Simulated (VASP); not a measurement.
A run of VASP 6.6.1 is set up as follows.

INCAR

```
ALGO = Normal
EDIFF = 1E-6
ENCUT = 500
GGA = PE
GGA_COMPAT = False
ISIF = 2
ISMEAR = 0
LASPH = True
LCHARG = True
LELF = True
LREAL = False
LVHAR = True
LWAVE = False
NBANDS = 36
NELM = 120
PREC = Accurate
SIGMA = 0.1
```

File KPOINTS:

```
k-points
0
Gamma
  4 4 4
```

File POSCAR:

```
Ge
1.0
    4.0680474585      0.0000000000      0.0000000000
    0.0000000000      5.7530878882      0.0000000000
    0.0000000000      0.0000000000      4.0804378157
Ge
4
Direct
    0.0000000000      0.0000000000      0.0000000000
    0.5000000000      0.5000000000      0.5000000000
    0.0000000000      0.2500000000      0.5000000000
    0.5000000000      0.7500000000      0.0000000000
```

Potentials or basis: VASP PAW PBE potentials, release 64 (Ge_d).

The run is started by

```console
$ cat potpaw_PBE.64/Ge_d/POTCAR > POTCAR
$ mpirun -np 1 vasp_std > vasp.out
```

Q: Estimate the band gap on the k mesh.

A: 0.01 eV.

Q: Estimate the largest force.

A: 0.028 eV/Å.

Forces on the atoms (eV/Å):
```
Ge   0.000  0.028  0.000
Ge   0.000  0.028  0.000
Ge   0.000 -0.028  0.000
Ge   0.000 -0.028  0.000
```

Caveat: the smearing spreads over this small gap. A k mesh can miss the band edges.

Timing: the PBE single point behind this (4 atoms in its input) took 1.9 min of wall time on one MPI rank of virtual AMD Turin. The host was shared with other jobs.
